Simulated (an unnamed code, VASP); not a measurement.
Ga4As3P in VASP and in the unnamed code

```
CELL_PARAMETERS angstrom
4.03571 0.00000 0.00000
0.00000 4.03571 0.00000
0.00000 0.00000 11.25826
ATOMIC_POSITIONS crystal
Ga 0.50000 0.00000 0.61863
Ga 0.00000 0.50000 0.87284
Ga 0.50000 0.00000 0.12716
Ga 0.00000 0.50000 0.38137
P 0.00000 0.00000 0.50000
As 0.00000 0.00000 0.00000
As 0.50000 0.50000 0.25418
As 0.50000 0.50000 0.74582
```

Alike in both runs: functional PBE; k mesh 4 × 4 × 2; occupations gaussian, width 0.1 eV; no spin polarisation.

The unnamed code relaxed the structure, and its values are those at the end. VASP's run is a single point on that final structure, the one shown.

|  | VASP | unnamed code |
| --- | --- | --- |
| version | VASP 6.6.1 | unnamed code |
| potentials or method | VASP PAW PBE potentials, release 64 (Ga_d, P, As) | scalar-relativistic, plane waves, PAW |
| plane-wave cutoff (eV) | 520 | 420 |
| valence electrons in the cell | 72 | 102 |

The unnamed code gave:

* gap on the k mesh at the Fermi level (eV): 0.47
* least direct gap on the mesh (eV): 0.47
* pressure (GPa): 0.1
* rms of the force components (eV/Å): 0.012

Estimate VASP's values.

gap on the k mesh at the Fermi level (eV): 0.47; least direct gap on the mesh (eV): 0.47; pressure (GPa): 0.3; rms of the force components (eV/Å): 0.016.

VASP's potentials hold 72 valence electrons a cell and the unnamed code's 102, so a difference there can come from the potentials and not from the codes.

Time and hardware:

|  | VASP | unnamed code |
| --- | --- | --- |
| wall time | not given | 14 s |
| run on | 1 core | 1 thread |
| processor | Intel Xeon 6975P-C (Granite Rapids) | AMD EPYC 9R45 (Zen 5) |
| launch command | `mpirun -np 1 vasp_std > vasp.out` | `dft run input.yaml --threads 1 --pin off --max-ram 2560MiB --backend cpu --events-out ev --progress --plain --runs-dir out` |

Each time is that of a single run on a shared host, so it is rough. The unnamed code's time covers its whole relaxation, of 4 steps. The unnamed code was a development build.
